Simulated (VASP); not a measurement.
# YTi7O15 (a cell with a defect) in VASP: a series of runs

Runs on YTi7O15 (a cell with a defect). Level: PBE. Tasks: single point.

All numbers are computed with VASP 6.6.1; they aren't measurements. Logs are shortened: lines on timing, memory, paths and dates and some standing lists are left out, and cuts for length are marked.

## 1. The cell of the first run

The cell holds a defect, 23 atoms: a = 6.567 Å, b = 6.567 Å, c = 5.927 Å, α = 90.00°, β = 90.00°, γ = 90.00°.

## 2. Single point, PBE, collinear spin

The input, INCAR:

```
PREC = Accurate
ENCUT = 520
EDIFF = 1E-6
ISMEAR = -1
SIGMA = 0.01
LREAL = False
LASPH = True
NELM = 200
ALGO = Normal
ISIF = 2
LWAVE = False
LCHARG = True
ISPIN = 2
MAGMOM = 0 0.48 0 0 0 0.01 0 0.01 0 0 0 0 -0.01 0 0 0 -0.03 0 0 0 0.01 -0.03 0
LORBIT = 11
NUPDOWN = 1.0
LMAXMIX = 4
GGA = PE
LELF = True
LVHAR = True
NBANDS = 114
GGA_COMPAT = False
```

The input, KPOINTS:

```
regular mesh
0
Gamma
  1 1 1
```

The input, POSCAR:

```
YTi7O15
1.0
    4.6435389800      4.6435389800      0.0000000000
   -4.6435389800      4.6435389800      0.0000000000
    0.0000000000      0.0000000000      5.9273749100
Ti Y O
7 1 15
Direct
    0.0007224016      0.4836620323     -0.0326981173
    0.5008283574      0.0699976896     -0.0004627681
    0.0008455835     -0.0322037783      0.2151368893
    0.0008646423      0.4876687823      0.4636224369
    0.5008301879      0.0004118626      0.5085838243
    0.0008086505     -0.0023581152      0.7193958649
    0.5007385552      0.4567981467      0.6971615703
    0.5008496774      0.6172938382      0.2183298711
    0.1950197907      0.5078576943      0.2581206728
    0.6904132847     -0.0584338801      0.2481558906
    0.0006871914      0.1912928919      0.0440954055
    0.0009124506      0.7812791097     -0.0055134019
    0.5008128520      0.3427155467      0.0002959151
    0.3112679804     -0.0583167281      0.2480932997
    0.8066292791      0.5079553569      0.2582060395
    0.2078980071      0.4812147609      0.7654342890
    0.7060308989      0.0206196180      0.7826056341
    0.0007256319      0.1939280587      0.5063889235
    0.5006839632      0.7103684311      0.5825231325
    0.0009309710      0.7874506956      0.5274032852
    0.5009247279      0.2915798717      0.4655030333
    0.2956004043      0.0208517685      0.7825666624
    0.7935445392      0.4814228996      0.7655041344
```

Potentials or basis: VASP PAW PBE potentials, release 64 (Ti_sv, Y_sv, O).

On the command line:

```console
$ cat potpaw_PBE.64/Ti_sv/POTCAR potpaw_PBE.64/Y_sv/POTCAR potpaw_PBE.64/O/POTCAR > POTCAR
$ mpirun -np 1 vasp_gam > vasp.out
```

OUTCAR:

```text
PREC = Accurate
   ENCUT = 520
   EDIFF = 1E-6
   ISMEAR = -1
   LREAL = False
   LASPH = True
   NELM = 200
   ISIF = 2
   ISPIN = 2
   LORBIT = 11
   NUPDOWN = 1.0
   GGA = PE

 ion  position               nearest neighbor table
   1  0.001  0.484  0.967-  23 1.81  16 1.81  12 1.96  11 1.97  15 2.15   9 2.15
   2  0.501  0.070  1.000-  13 1.79  17 1.89  22 1.89  14 2.10  10 2.11   8 3.24
   3  0.001  0.968  0.215-  11 1.78  12 1.79  14 2.06  10 2.06  20 2.20  18 2.28
   4  0.001  0.488  0.464-   9 1.77  15 1.77  18 1.95  20 2.00  16 2.25  23 2.25
   5  0.501  0.000  0.509-  21 1.93  19 1.95  10 2.02  14 2.02  17 2.11  22 2.11   8 3.05
   6  0.001  0.998  0.719-  20 1.79  18 1.80  17 1.98  22 1.98  12 2.16  11 2.31
   7  0.501  0.457  0.697-  21 1.75  19 1.80  13 1.95  23 1.97  16 1.97   8 3.03   8 3.26
   8  0.501  0.617  0.218-  15 2.15   9 2.15  13 2.22  19 2.24  10 2.47  14 2.47  21 2.59   7 3.03
                             5 3.05   2 3.24   7 3.26
   9  0.195  0.508  0.258-   4 1.77   8 2.15   1 2.15
  10  0.690  0.942  0.248-   5 2.02   3 2.06   2 2.11   8 2.47
  11  0.001  0.191  0.044-   3 1.78   1 1.97   6 2.31
  12  0.001  0.781  0.994-   3 1.79   1 1.96   6 2.16
  13  0.501  0.343  0.000-   2 1.79   7 1.95   8 2.22
  14  0.311  0.942  0.248-   5 2.02   3 2.06   2 2.10   8 2.47
  15  0.807  0.508  0.258-   4 1.77   8 2.15   1 2.15
  16  0.208  0.481  0.765-   1 1.81   7 1.97   4 2.25
  17  0.706  0.021  0.783-   2 1.89   6 1.98   5 2.11
  18  0.001  0.194  0.506-   6 1.80   4 1.95   3 2.28
  19  0.501  0.710  0.583-   7 1.80   5 1.95   8 2.24
  20  0.001  0.787  0.527-   6 1.79   4 2.00   3 2.20
  21  0.501  0.292  0.466-   7 1.75   5 1.93   8 2.59
  22  0.296  0.021  0.783-   2 1.89   6 1.98   5 2.11
  23  0.794  0.481  0.766-   1 1.81   7 1.97   4 2.25

  LATTYP: Found a simple tetragonal cell.
 ALAT       =     6.5669558029
 C/A-ratio  =     0.9026061828

  Lattice vectors:

 A1 = (   4.6435389800,   4.6435389800,   0.0000000000)
 A2 = (  -4.6435389800,   4.6435389800,   0.0000000000)
 A3 = (   0.0000000000,   0.0000000000,   5.9273749100)

Analysis of symmetry for initial positions (statically):
=====================================================================
 Subroutine PRICEL returns:
 Original cell was already a primitive cell.

 Routine SETGRP: Setting up the symmetry group for a
 simple tetragonal supercell.

 Subroutine GETGRP returns: Found  1 space group operations
 (whereof  1 operations were pure point group operations)
 out of a pool of 16 trial point group operations.

The static configuration has the point symmetry C_1 .

Analysis of symmetry for dynamics (positions and initial velocities):
=====================================================================
 Subroutine PRICEL returns:
 Original cell was already a primitive cell.

 Routine SETGRP: Setting up the symmetry group for a
 simple tetragonal supercell.

 Subroutine GETGRP returns: Found  1 space group operations
 (whereof  1 operations were pure point group operations)
 out of a pool of 16 trial point group operations.

The dynamic configuration has the point symmetry C_1 .

Analysis of structural, dynamic, and magnetic symmetry:
=====================================================================
 Subroutine PRICEL returns:
 Original cell was already a primitive cell.

 Routine SETGRP: Setting up the symmetry group for a
 simple tetragonal supercell.

 Subroutine GETGRP returns: Found  1 space group operations
 (whereof  1 operations were pure point group operations)
 out of a pool of 16 trial point group operations.

The overall configuration has the point symmetry C_1 .

 Subroutine INISYM returns: Found  1 space group operations
 (whereof  1 operations are pure point group operations),
 and found     1 'primitive' translations

----------------------------------------------------------------------------------------

[... 93 lines left out ...]
   number of dos      NEDOS =    301   number of ions     NIONS =     23
   total plane-waves  NPLWV = 120000
   dimension x,y,z NGX =    50 NGY =   50 NGZ =   48
   dimension x,y,z NGXF=   100 NGYF=  100 NGZF=   96
   ions per type =               7   1  15
   NGX,Y,Z   is equivalent  to a cutoff of  12.66, 12.66, 13.46 a.u.
   NGXF,Y,Z  is equivalent  to a cutoff of  25.32, 25.32, 26.93 a.u.
 SYSTEM =  unknown system
   PREC   = accura    normal or accurate (medium, high low for compatibility)
   ISTART =      0    job   : 0-new  1-cont  2-samecut
   ICHARG =      2    charge: 1-file 2-atom 10-const
   ISPIN  =      2    spin polarized calculation?
   LNONCOLLINEAR =      F non collinear calculations
   LSORBIT =      F    spin-orbit coupling
   LASPH  =      T    aspherical Exc in radial PAW
   ENCUT  =  520.0 eV  38.22 Ry    6.18 a.u.  12.21 12.21 11.02*2*pi/ulx,y,z
   NELM   =    200;   NELMIN=  2; NELMDL= -5     # of ELM steps
   EDIFF  = 0.1E-05   stopping-criterion for ELM
   LREAL  =      F    real-space projection
   EDIFFG = 0.1E-04   stopping-criterion for IOM
   NSW    =      0    number of steps for IOM
   IBRION =     -1    ionic relax: 0-MD 1-quasi-New 2-CG
   NFREE  =      0    steps in history (QN), initial steepest desc. (CG)
   ISIF   =      2    stress and relaxation
   ISYM   =      2    0-nonsym 1-usesym 2-fastsym
   POTIM  = 0.5000    time-step for ionic-motion
   TEBEG  =    0.0;   TEEND  =   0.0 temperature during run
   PSTRESS=    0.0 pullay stress
   NELECT =     185.0000    total number of electrons
   NUPDOWN=       1.0000    fix difference up-down
   EMIN   =  10.00;   EMAX   =-10.00  energy-range for DOS
   EFERMI =   0.00;   METHOD = LEGACY
   ISMEAR =    -1;   SIGMA  =   0.01  broadening in eV -4-tet -1-fermi 0-gaus
   EFERMI_NEDOS =   21; number of points for ismear=-14 and -15
   IALGO  =     38    algorithm
   IMIX   =      4    mixing-type and parameters
     AMIX     =   0.40;   BMIX     =  1.00
     AMIX_MAG =   1.60;   BMIX_MAG =  1.00
  volume/ion in A,a.u.               =      11.11        75.00
  Fermi-wavevector in a.u.,A,eV,Ry     =   1.469835  2.777585 29.394224  2.160415
  Thomas-Fermi vector in A             =   2.585164
   LORBIT       =     11    0 simple, 1 ext, 2 COOP (PROOUT), +10 PAW based schemes
   GGA     = PE    functional components
   LHFCALC =     F    Hartree Fock is set to
   AEXX    =    0.0000 exact exchange contribution
   IVDW    =     0    specifies the selected vdW correction
   LEPSILON=     F    determine dielectric tensor
   LRPA    =     F    only Hartree local field effects (RPA)
 spin polarized calculation
  energy-cutoff  :      520.00
  volume of cell :      255.62
 maximum number of plane-waves:      3432
 NGX is ok and might be reduce to    50
   NGX = 25   NGY = 25   NGZ = 23

 number of electron     184.9999977 magnetization       0.9999852

 Free energy of the ion-electron system (eV)
  ---------------------------------------------------
  ext. energy  EPLUGINS =         0.00000000
  ---------------------------------------------------
  free energy    TOTEN  =      -203.68028827 eV

  energy without entropy =     -203.68028817  energy(sigma->0) =     -203.68028822

 E-fermi :   4.3754     XC(G=0): -11.1171

 val. band max:        6.6370609921   @ k =   0.0000   0.0000   0.0000
 cond. band min:       6.9375612524   @ k =   0.0000   0.0000   0.0000
 fundamental gap:      0.3005002603
 Fermi energy:         6.7873109406

 spin component 1

 k-point     1 :       0.0000    0.0000    0.0000
  band No.  band energies     occupation
      1     -52.2196      1.00000
      2     -52.1475      1.00000
      3     -52.0306      1.00000
      4     -51.8920      1.00000
      5     -51.8884      1.00000
      6     -51.7650      1.00000
[... 96 lines left out ...]
    103       7.9426      0.00000
    104       7.9448      0.00000
 Fermi energy:         4.3754337000

 spin component 2

 k-point     1 :       0.0000    0.0000    0.0000
  band No.  band energies     occupation
      1     -52.1730      1.00000
      2     -52.1465      1.00000
      3     -51.9925      1.00000
      4     -51.8894      1.00000
      5     -51.8852      1.00000
      6     -51.5084      1.00000
[... 96 lines left out ...]
    103       7.9733      0.00000
    104       8.0636      0.00000
 [bands above 104 left out]

------------------------ aborting loop because EDIFF is reached ----------------------------------------

  FORCE on cell =-STRESS in cart. coord.  units (eV):
  Direction    XX          YY          ZZ          XY          YZ          ZX
  --------------------------------------------------------------------------------------
  -------------------------------------------------------------------------------------
  Total       10.2745027     10.2861863     16.9362798     -3.2912044      0.9389387     -0.9262523
  in kB       64.3992498     64.4724811    106.1544047    -20.6288422      5.8851460     -5.8056291
  external PRESSURE =      78.3420452 kB  Pullay stress =       0.0000000 kB

 VOLUME and BASIS-vectors are now :
 -----------------------------------------------------------------------------
  energy-cutoff  :      520.00
  volume of cell :      255.62
      direct lattice vectors                 reciprocal lattice vectors
     4.643538980  4.643538980  0.000000000     0.107676495  0.107676495  0.000000000
    -4.643538980  4.643538980  0.000000000    -0.107676495  0.107676495  0.000000000
     0.000000000  0.000000000  5.927374910     0.000000000  0.000000000  0.168708748

 POSITION                                       TOTAL-FORCE (eV/Angst)
 -----------------------------------------------------------------------------------
     -2.24255      2.24926      5.73356         0.006193     -0.003528      0.084130
      2.00058      2.65065      5.92463         0.040341     -0.041707      0.055170
     -4.49007      4.49793      1.27520        -0.001562     -0.000452      0.128179
     -2.26049      2.26852      2.74806         0.001212      0.001662      0.120364
      2.32371      2.32754      3.01457         0.004158     -0.002627      0.021521
     -4.62883      4.63634      4.26413        -0.007811      0.009153      0.099064
[... 15 lines left out ...]
      1.27581      1.46946      4.63857        -0.015775     -0.019790     -0.018086
      1.44935      5.92036      4.53743        -0.031576     -0.035513     -0.051504
 -----------------------------------------------------------------------------------
    total drift:                                0.001345      0.000859     -0.000727

  FREE ENERGIE OF THE ION-ELECTRON SYSTEM (eV)
  ---------------------------------------------------
  free  energy   TOTEN  =      -203.6802882706 eV

  energy  without entropy=     -203.6802881750  energy(sigma->0) =     -203.68028822

 total charge

# of ion       s       p       d       f       tot
--------------------------------------------------
    1        2.220   6.299   1.850   0.000  10.369
    2        2.216   6.255   1.937   0.000  10.407
    3        2.207   6.279   1.839   0.000  10.325
    4        2.235   6.304   1.911   0.000  10.450
    5        2.186   6.231   1.824   0.000  10.241
    6        2.220   6.289   1.871   0.000  10.379
[... 15 lines left out ...]
   22        1.566   3.486   0.000   0.000   5.052
   23        1.572   3.495   0.000   0.000   5.067
--------------------------------------------------
tot         41.278 103.003  14.346   0.169 158.796

 magnetization (x)

# of ion       s       p       d       f       tot
--------------------------------------------------
    1        0.000  -0.000   0.001   0.000   0.001
    2        0.003   0.004   0.245   0.000   0.251
    3        0.002   0.000   0.044   0.000   0.046
    4        0.000   0.000   0.003   0.000   0.004
    5        0.008   0.005   0.538   0.000   0.551
    6        0.003   0.000   0.035   0.000   0.039
[... 15 lines left out ...]
   22       -0.001  -0.002   0.000   0.000  -0.003
   23        0.000  -0.000   0.000   0.000  -0.000
--------------------------------------------------
tot          0.016  -0.033   0.871   0.000   0.854
```

Wall time 6.6 min (1 thread of Intel Xeon 8481C, shared host); peak memory 0.44 GiB.

Results:

- Free energy: -203.6803 eV
- Pressure: 7.8 GPa
- Largest force: 0.128 eV/Å
- Net moment: 1.00 μB per cell
- Site moments: Ti +0.00, +0.25, +0.05, +0.55, +0.04 (each value once); Y +0.01; O -0.00, -0.01, +0.00 (each value once) μB
- Valence electrons inside the program's atomic spheres: Ti 10.37, 10.41, 10.32, 10.45, 10.24, 10.38, 10.57; Y 9.95; O 5.10, 5.05, 5.06, 5.09, 5.11, 5.07 (each value once)

Forces on the atoms (eV/Å):
```
Ti   0.006 -0.004  0.084
Ti   0.040 -0.042  0.055
Ti  -0.002  0.000  0.128
Ti   0.001  0.002  0.120
Ti   0.004 -0.003  0.022
Ti  -0.008  0.009  0.099
Ti  -0.026  0.025  0.097
Y    0.003 -0.006 -0.018
O    0.051  0.062 -0.055
O    0.018 -0.008 -0.002
O   -0.037  0.039 -0.052
O    0.022 -0.023 -0.071
O   -0.055  0.056  0.036
O    0.008 -0.019 -0.002
O   -0.062 -0.051 -0.058
O    0.036  0.033 -0.050
O    0.018  0.016 -0.020
O   -0.014  0.015 -0.053
O   -0.025  0.024 -0.027
O    0.041 -0.043 -0.052
O    0.026 -0.028 -0.111
O   -0.016 -0.020 -0.018
O   -0.032 -0.036 -0.052
```

Stress tensor (GPa, compression positive):
```
 6.44 -2.06 -0.58
-2.06  6.45  0.59
-0.58  0.59 10.62
```

Caveat: the k points lie up to 1.06 Å⁻¹ apart, too coarse for converged energies, forces and pressures; the total moment is fixed, so each spin has its own Fermi level and the state may be an excited one.

## 3. Single point, PBE, collinear spin

The input, INCAR:

```
SYSTEM = YTi7O15
PREC = Accurate
ENCUT = 520
EDIFF = 1E-6
ISMEAR = -1
SIGMA = 0.01
LREAL = .False.
LASPH = .True.
NELM = 200
ALGO = Normal
ISIF = 2
LWAVE = .False.
LCHARG = .True.
ISPIN = 2
MAGMOM = 0 0.19 0.03 0 0.45 0.03 0 0 0 0 0 0 -0.01 0 0 0 0 0 -0.01 0 -0.01 0 0
LORBIT = 11
NUPDOWN = 1.0
LMAXMIX = 4
GGA = PE
LELF = .True.
LVHAR = .True.
NBANDS = 114
GGA_COMPAT = .False.
```

The input, KPOINTS:

```
regular mesh
0
Gamma
  1 1 1
  0 0 0
```

The input, POSCAR:

```
YTi7O15
1.0
    4.6435389800      4.6435389800      0.0000000000
   -4.6435389800      4.6435389800      0.0000000000
    0.0000000000      0.0000000000      5.9273749100
Ti Y O
7 1 15
Direct
    0.0006562378      0.5180899506     -0.0291148458
    0.5003908369     -0.0680580746      0.0032640624
    0.0002848370      0.0336833723      0.2189054158
   -0.0001793266      0.5146046281      0.4671657580
    0.5001122634      0.0015162128      0.5124044817
    0.0003293768      0.0046745623      0.7231048824
    0.5005749571      0.5450560879      0.7007935151
    0.5000664708      0.3844848252      0.2218762377
    0.1943319187      0.4939658981      0.2619482558
    0.6896737751      0.0601945880      0.2516836306
    0.0001048790      0.2204030407     -0.0017300949
    0.0005143414      0.8103240398      0.0477498047
    0.5001546003      0.6591325981      0.0039870354
    0.3105377051      0.0603527364      0.2521684889
    0.8058078836      0.4942238603      0.2616868235
    0.2076817360      0.5202490243      0.7690896793
    0.7055450363     -0.0189892348      0.7863873819
   -0.0000469078      0.2146608192      0.5310301606
    0.5001048764      0.7103785064      0.4692590227
    0.0003012101      0.8082734488      0.5101366958
    0.5007574416      0.2916080732      0.5860576583
    0.2950505162     -0.0183823317      0.7863671523
    0.7933020276      0.5207374502      0.7691029668
```

Potentials or basis: VASP PAW PBE potentials, release 64 (Ti_sv, Y_sv, O).

On the command line:

```console
$ cat potpaw_PBE.64/Ti_sv/POTCAR potpaw_PBE.64/Y_sv/POTCAR potpaw_PBE.64/O/POTCAR > POTCAR
$ mpirun -np 1 vasp_gam > vasp.out
```

It took 3.1 min on 1 thread of Intel Xeon (Emerald Rapids), shared host; peak memory 0.44 GiB.

Results (log left out):

```yaml
Free_energy: -203.6803 eV
Pressure: 7.8 GPa
Largest_force: 0.125 eV/Å
Net_moment: 1.00 μB per cell
Site_moments: Ti +0.00, +0.25, +0.05, +0.55, +0.04 (each value once); Y +0.01; O -0.00, -0.01, +0.00 (each value once) μB
Valence_electrons_inside_the_program's_atomic_spheres: Ti 10.37, 10.41, 10.32, 10.45, 10.24, 10.38, 10.57; Y 9.95; O 5.10, 5.05, 5.09, 5.06, 5.11, 5.07 (each value once)
```

Forces in eV/Å, atoms in the order of the input:
```
Ti  -0.002 -0.004  0.088
Ti  -0.030  0.023  0.057
Ti  -0.011  0.007  0.125
Ti   0.017 -0.005  0.123
Ti  -0.002  0.008  0.018
Ti   0.002 -0.004  0.104
Ti   0.017 -0.020  0.103
Y   -0.009  0.008 -0.011
O    0.057  0.044 -0.057
O   -0.002  0.019 -0.004
O   -0.027  0.029 -0.063
O    0.031 -0.030 -0.050
O    0.046 -0.045  0.030
O   -0.016  0.004 -0.008
O   -0.046 -0.060 -0.059
O    0.029  0.036 -0.054
O    0.011  0.017 -0.022
O   -0.041  0.042 -0.051
O   -0.030  0.031 -0.111
O    0.023 -0.024 -0.060
O    0.032 -0.035 -0.025
O   -0.014 -0.012 -0.019
O   -0.034 -0.030 -0.052
```

Stress tensor (GPa, compression positive):
```
 6.42 -2.07  0.57
-2.07  6.44 -0.58
 0.57 -0.58 10.62
```

Caveat: the k points lie up to 1.06 Å⁻¹ apart, too coarse for converged energies, forces and pressures; the total moment is fixed, so each spin has its own Fermi level and the state may be an excited one.
